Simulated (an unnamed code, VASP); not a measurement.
# Two plane-wave programs on Cr

```
Cr
1.0
    -1.39506    1.39506    1.39506
     1.39506   -1.39506    1.39506
     1.39506    1.39506   -1.39506
Cr
1
Direct
  0.00000 0.00000 0.00000
```

Alike in both runs: task relaxation of cell and atoms; functional LDA; k mesh 20 × 20 × 20; occupations gaussian, width 0.1 eV; no spin polarisation.

```csv
,VASP,unnamed code
version,VASP 6.6.1,unnamed code
potentials or method,"VASP PAW LDA potentials, release 64 (Cr_pv)","scalar-relativistic, plane waves, PAW"
plane-wave cutoff (eV),600,420
valence electrons in the cell,12,14
```

```csv
,VASP,unnamed code,unnamed code less VASP
"gap on the k mesh at the Fermi level, each at its own relaxed structure (eV)",none,none,-
relaxed volume (Å³/atom),10.84,10.84,-0.001
relaxed length of the cell vector where the two differ most in proportion (Å),2.415,2.415,-0.0001
```

LDA's correlation is that of Perdew and Zunger in VASP and of Perdew and Wang (1992) in the unnamed code. A gap of «none» marks a metal or a gap that the smearing closes. VASP's potentials hold 12 valence electrons a cell and the unnamed code's 14, so a difference there can come from the potentials and not from the codes.

How long it took:

|  | VASP | unnamed code |
| --- | --- | --- |
| wall time | not given | 10 s |
| run on | 1 core | 2 threads |
| processor | Intel Xeon Platinum 8259CL (Skylake/Cascade Lake) | Intel Xeon at 2.5 GHz (Skylake/Cascade Lake) |
| launch command | `mpirun -np 1 vasp_std > vasp.out` | `dft run input.yaml --threads 2 --pin off --max-ram 5120MiB --backend cpu --events-out ev --progress --plain --runs-dir out` |

Each time is that of a single run on a shared host, so it is rough. The unnamed code's time covers its whole relaxation, of 4 steps. The unnamed code was a development build. These times show the scale of the cost.
